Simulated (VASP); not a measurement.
# Si (Fd-3m) in VASP: single point with r2SCAN+rVV10

Aim: the single point of Si with r2SCAN+rVV10.

Everything below comes from runs of VASP 6.6.1. Logs are shortened: lines on timing, memory, paths and dates and some standing lists are left out, and cuts for length are marked.

### Step 1. The cell of the first run

The structure is cubic, space group Fd-3m (No. 227). The conventional cell has a = 5.437 Å, b = 5.437 Å, c = 5.437 Å, α = 90.00°, β = 90.00°, γ = 90.00°. Si (site symmetry -43m) has 4 Si at 2.35 Å within 3.1 Å.

### Step 2. Single point, r2SCAN+rVV10

Input file POSCAR:

```
Si
1.0
    0.0000000000      2.7185000000      2.7185000000
    2.7185000000      0.0000000000      2.7185000000
    2.7185000000      2.7185000000      0.0000000000
Si
2
Direct
    0.5000000000      0.5000000000      0.5000000000
    0.7500000000      0.7500000000      0.7500000000
```

Input file INCAR.step1:

```
SYSTEM = Si
PREC = Accurate ; ENCUT = 550
ISMEAR = 0 ; SIGMA = 0.1
LREAL = .False. ; LASPH = .True.
NELM = 120 ; NBANDS = 11
GGA = PE ; ALGO = Normal
EDIFF = 1E-5 ; LWAVE = .True.
LCHARG = .False. ; GGA_COMPAT = .False.
```

Input file INCAR.step2:

```
SYSTEM = Si
PREC = Accurate ; ENCUT = 550
EDIFF = 1E-6 ; ISMEAR = 0
SIGMA = 0.1 ; LREAL = .False.
LASPH = .True. ; NELM = 120
ALGO = Normal ; ISIF = 2
LWAVE = .False. ; LCHARG = .False.
METAGGA = R2SCAN ; LMIXTAU = .True.
LUSE_VDW = .True. ; IVDW_NL = 2
BPARAM = 11.95 ; CPARAM = 0.0093
NBANDS = 11 ; ISTART = 1
GGA_COMPAT = .False.
```

Input file KPOINTS:

```
regular mesh
0
Gamma
  6 6 6
  0 0 0
```

Potentials or basis: VASP PAW PBE potentials, release 64 (Si).

Command:

```bash
$ cat potpaw_PBE.64/Si/POTCAR > POTCAR
$ cp INCAR.step1 INCAR
$ mpirun -np 1 vasp_std > vasp.out
$ cp INCAR.step2 INCAR
$ mpirun -np 1 vasp_std > vasp.out
```

OUTCAR:

```text
SYSTEM = Si
   PREC = Accurate
   ENCUT = 550
   EDIFF = 1E-6
   ISMEAR = 0
   LREAL = .False.
   LASPH = .True.
   NELM = 120
   ISIF = 2
   METAGGA = R2SCAN
   IVDW_NL = 2
   BPARAM = 11.95
   ISTART = 1

 ion  position               nearest neighbor table
   1  0.500  0.500  0.500-   2 2.35   2 2.35   2 2.35   2 2.35
   2  0.750  0.750  0.750-   1 2.35   1 2.35   1 2.35   1 2.35

  LATTYP: Found a face centered cubic cell.
 ALAT       =     5.4370000000

  Lattice vectors:

 A1 = (   0.0000000000,   2.7185000000,   2.7185000000)
 A2 = (   2.7185000000,   0.0000000000,   2.7185000000)
 A3 = (   2.7185000000,   2.7185000000,   0.0000000000)

Analysis of symmetry for initial positions (statically):
=====================================================================
 Subroutine PRICEL returns:
 Original cell was already a primitive cell.

 Routine SETGRP: Setting up the symmetry group for a
 face centered cubic supercell.

 Subroutine GETGRP returns: Found 48 space group operations
 (whereof 24 operations were pure point group operations)
 out of a pool of 48 trial point group operations.

The static configuration has the point symmetry T_d .
 The point group associated with its full space group is O_h .

Analysis of symmetry for dynamics (positions and initial velocities):
=====================================================================
 Subroutine PRICEL returns:
 Original cell was already a primitive cell.

 Routine SETGRP: Setting up the symmetry group for a
 face centered cubic supercell.

 Subroutine GETGRP returns: Found 48 space group operations
 (whereof 24 operations were pure point group operations)
 out of a pool of 48 trial point group operations.

The dynamic configuration has the point symmetry T_d .
 The point group associated with its full space group is O_h .

 Subroutine INISYM returns: Found 48 space group operations
 (whereof 24 operations are pure point group operations),
 and found     1 'primitive' translations

----------------------------------------------------------------------------------------

                                     Primitive cell

  volume of cell :      40.1807

  direct lattice vectors                    reciprocal lattice vectors
     0.000000000  2.718500000  2.718500000    -0.183924959  0.183924959  0.183924959
     2.718500000  0.000000000  2.718500000     0.183924959 -0.183924959  0.183924959
     2.718500000  2.718500000  0.000000000     0.183924959  0.183924959 -0.183924959

  length of vectors
     3.844539569  3.844539569  3.844539569     0.318567373  0.318567373  0.318567373

  position of ions in fractional coordinates (direct lattice)
     0.500000000  0.500000000  0.500000000
     0.750000000  0.750000000  0.750000000

  ion indices of the primitive-cell ions
   primitive index   ion index
                 1           1
                 2           2

----------------------------------------------------------------------------------------

 KPOINTS: regular mesh

Automatic generation of k-mesh.
 Grid dimensions read from file:
 generate k-points for:    6    6    6

 Generating k-lattice:

  Cartesian coordinates                     Fractional coordinates (reciprocal lattice)
    -0.030654160  0.030654160  0.030654160     0.166666667  0.000000000  0.000000000
     0.030654160 -0.030654160  0.030654160     0.000000000  0.166666667  0.000000000
     0.030654160  0.030654160 -0.030654160     0.000000000  0.000000000  0.166666667

  Length of vectors
     0.053094562  0.053094562  0.053094562

  Shift w.r.t. Gamma in fractional coordinates (k-lattice)
     0.000000000  0.000000000  0.000000000

 Subroutine IBZKPT returns following result:
 ===========================================

 Found     16 irreducible k-points:

 Following reciprocal coordinates:
            Coordinates               Weight
  0.000000  0.000000  0.000000      1.000000
  0.166667  0.000000  0.000000      8.000000
  0.333333  0.000000  0.000000      8.000000
  0.500000  0.000000  0.000000      4.000000
  0.166667  0.166667  0.000000      6.000000
  0.333333  0.166667  0.000000     24.000000
[... 8 lines left out ...]
 -0.333333  0.333333  0.166667     24.000000
 -0.333333  0.500000  0.166667     12.000000
   k-points           NKPTS =     16   k-points in BZ     NKDIM =     16   number of bands    NBANDS=     11
   number of dos      NEDOS =    301   number of ions     NIONS =      2
   total plane-waves  NPLWV =  27000
   dimension x,y,z NGX =    30 NGY =   30 NGZ =   30
   dimension x,y,z NGXF=    60 NGYF=   60 NGZF=   60
   ions per type =               2
   NGX,Y,Z   is equivalent  to a cutoff of  12.97, 12.97, 12.97 a.u.
   NGXF,Y,Z  is equivalent  to a cutoff of  25.95, 25.95, 25.95 a.u.
 SYSTEM =  Si
   PREC   = accura    normal or accurate (medium, high low for compatibility)
   ISTART =      1    job   : 0-new  1-cont  2-samecut
   ICHARG =      0    charge: 1-file 2-atom 10-const
   ISPIN  =      1    spin polarized calculation?
   LNONCOLLINEAR =      F non collinear calculations
   LSORBIT =      F    spin-orbit coupling
   LASPH  =      T    aspherical Exc in radial PAW
   ENCUT  =  550.0 eV  40.42 Ry    6.36 a.u.   7.35  7.35  7.35*2*pi/ulx,y,z
   NELM   =    120;   NELMIN=  2; NELMDL=  0     # of ELM steps
   EDIFF  = 0.1E-05   stopping-criterion for ELM
   LREAL  =      F    real-space projection
   EDIFFG = 0.1E-04   stopping-criterion for IOM
   NSW    =      0    number of steps for IOM
   IBRION =     -1    ionic relax: 0-MD 1-quasi-New 2-CG
   NFREE  =      0    steps in history (QN), initial steepest desc. (CG)
   ISIF   =      2    stress and relaxation
   ISYM   =      2    0-nonsym 1-usesym 2-fastsym
   POTIM  = 0.5000    time-step for ionic-motion
   TEBEG  =    0.0;   TEEND  =   0.0 temperature during run
   PSTRESS=    0.0 pullay stress
   NELECT =       8.0000    total number of electrons
   NUPDOWN=      -1.0000    fix difference up-down
   EMIN   =  10.00;   EMAX   =-10.00  energy-range for DOS
   EFERMI =   0.00;   METHOD = LEGACY
   ISMEAR =     0;   SIGMA  =   0.10  broadening in eV -4-tet -1-fermi 0-gaus
   EFERMI_NEDOS =   21; number of points for ismear=-14 and -15
   IALGO  =     38    algorithm
   IMIX   =      4    mixing-type and parameters
     AMIX     =   0.40;   BMIX     =  1.00
     AMIX_MAG =   1.60;   BMIX_MAG =  1.00
  volume/ion in A,a.u.               =      20.09       135.58
  Fermi-wavevector in a.u.,A,eV,Ry     =   0.955943  1.806471 12.433381  0.913828
  Thomas-Fermi vector in A             =   2.084827
   LORBIT       =      0    0 simple, 1 ext, 2 COOP (PROOUT), +10 PAW based schemes
   METAGGA = R2SCAN    functional components
   LHFCALC =     F    Hartree Fock is set to
   AEXX    =    0.0000 exact exchange contribution
   IVDW_NL    =     2    kernel type
   BPARAM     =11.9500
   IVDW    =     0    specifies the selected vdW correction
   LEPSILON=     F    determine dielectric tensor
   LRPA    =     F    only Hartree local field effects (RPA)
 non-spin polarized calculation
 Gauss-broadening in eV      SIGMA  =   0.10
  energy-cutoff  :      550.00
  volume of cell :       40.18
 maximum number of plane-waves:      1243
 NGX is ok and might be reduce to    30

 number of electron       8.0000001 magnetization

 Free energy of the ion-electron system (eV)
  ---------------------------------------------------
  ext. energy  EPLUGINS =         0.00000000
  ---------------------------------------------------
  free energy    TOTEN  =       -17.38234757 eV

  energy without entropy =      -17.38234757  energy(sigma->0) =      -17.38234757

 E-fermi :   6.1539     XC(G=0):  -9.8763

 val. band max:        5.7080034572   @ k =   0.0000   0.0000   0.0000
 cond. band min:       6.5942670296   @ k =   0.5000   0.5000   0.0000
 fundamental gap:      0.8862635724
 Fermi energy:         6.1539377917

 k-point     1 :       0.0000    0.0000    0.0000
  band No.  band energies     occupation
      1      -6.8045      2.00000
      2       5.7080      2.00000
      3       5.7080      2.00000
      4       5.7080      2.00000
      5       8.4545      0.00000
      6       8.4545      0.00000
      7       8.4545      0.00000
      8       9.6486      0.00000
      9      13.8230      0.00000
     10      13.8230      0.00000
     11      14.2995      0.00000

 k-point     2 :       0.1667    0.0000    0.0000
  band No.  band energies     occupation
      1      -6.4249      2.00000
      2       3.2543      2.00000
      3       5.2321      2.00000
      4       5.2321      2.00000
      5       8.3547      0.00000
      6       9.1402      0.00000
      7       9.1402      0.00000
      8      11.7094      0.00000
      9      13.1846      0.00000
     10      13.1846      0.00000
     11      15.4416      0.00000

 k-point     3 :       0.3333    0.0000    0.0000
  band No.  band energies     occupation
      1      -5.3574      2.00000
      2       0.1590      2.00000
      3       4.6481      2.00000
      4       4.6481      2.00000
      5       7.7844      0.00000
      6       9.4542      0.00000
      7       9.4542      0.00000
      8      14.1345      0.00000
      9      14.1573      0.00000
     10      14.1573      0.00000
     11      15.5092      0.00000
[... 155 lines left out ...]
 k-point    15 :      -0.3333    0.3333    0.1667
  band No.  band energies     occupation
      1      -3.3603      2.00000
      2      -1.4199      2.00000
      3       1.5242      2.00000
      4       2.8121      2.00000
      5       9.3223      0.00000
      6       9.5781      0.00000
      7      12.2166      0.00000
      8      12.6965      0.00000
      9      13.7699      0.00000
     10      17.5022      0.00000
     11      18.4237      0.00000

 k-point    16 :      -0.3333    0.5000    0.1667
  band No.  band energies     occupation
      1      -2.3166      2.00000
      2      -2.3166      2.00000
      3       1.8929      2.00000
      4       1.8929      2.00000
      5       8.7066      0.00000
      6       8.7066      0.00000
      7      12.9406      0.00000
      8      12.9406      0.00000
      9      16.9617      0.00000
     10      16.9617      0.00000
     11      19.4698      0.00000

------------------------ aborting loop because EDIFF is reached ----------------------------------------

  FORCE on cell =-STRESS in cart. coord.  units (eV):
  Direction    XX          YY          ZZ          XY          YZ          ZX
  --------------------------------------------------------------------------------------
  -------------------------------------------------------------------------------------
  Total       -0.0584241     -0.0584241     -0.0584241      0.0000000      0.0000000     -0.0000000
  in kB       -2.3296189     -2.3296189     -2.3296189      0.0000000      0.0000000     -0.0000000
  external PRESSURE =      -2.3296189 kB  Pullay stress =       0.0000000 kB

 VOLUME and BASIS-vectors are now :
 -----------------------------------------------------------------------------
  energy-cutoff  :      550.00
  volume of cell :       40.18
      direct lattice vectors                 reciprocal lattice vectors
     0.000000000  2.718500000  2.718500000    -0.183924959  0.183924959  0.183924959
     2.718500000  0.000000000  2.718500000     0.183924959 -0.183924959  0.183924959
     2.718500000  2.718500000  0.000000000     0.183924959  0.183924959 -0.183924959

 POSITION                                       TOTAL-FORCE (eV/Angst)
 -----------------------------------------------------------------------------------
      2.71850      2.71850      2.71850         0.000000      0.000000     -0.000000
      4.07775      4.07775      4.07775        -0.000000     -0.000000      0.000000
 -----------------------------------------------------------------------------------
    total drift:                                0.000000     -0.000000     -0.000000

  FREE ENERGIE OF THE ION-ELECTRON SYSTEM (eV)
  ---------------------------------------------------
  free  energy   TOTEN  =       -17.3823475727 eV

  energy  without entropy=      -17.3823475727  energy(sigma->0) =      -17.38234757
```

Run time: 1.7 min. Hardware: 1 thread of Intel Xeon 8481C, shared host; peak memory 0.27 GiB.

What came out:

```yaml
Free_energy: -17.3823 eV
Pressure: -0.2 GPa
Band_gap_on_the_k_mesh: 0.89 eV (least direct gap 2.75 eV)
```

Caveat: the PAW data sets were made with another functional, which shifts forces and pressure a little. A k mesh can miss the band edges.
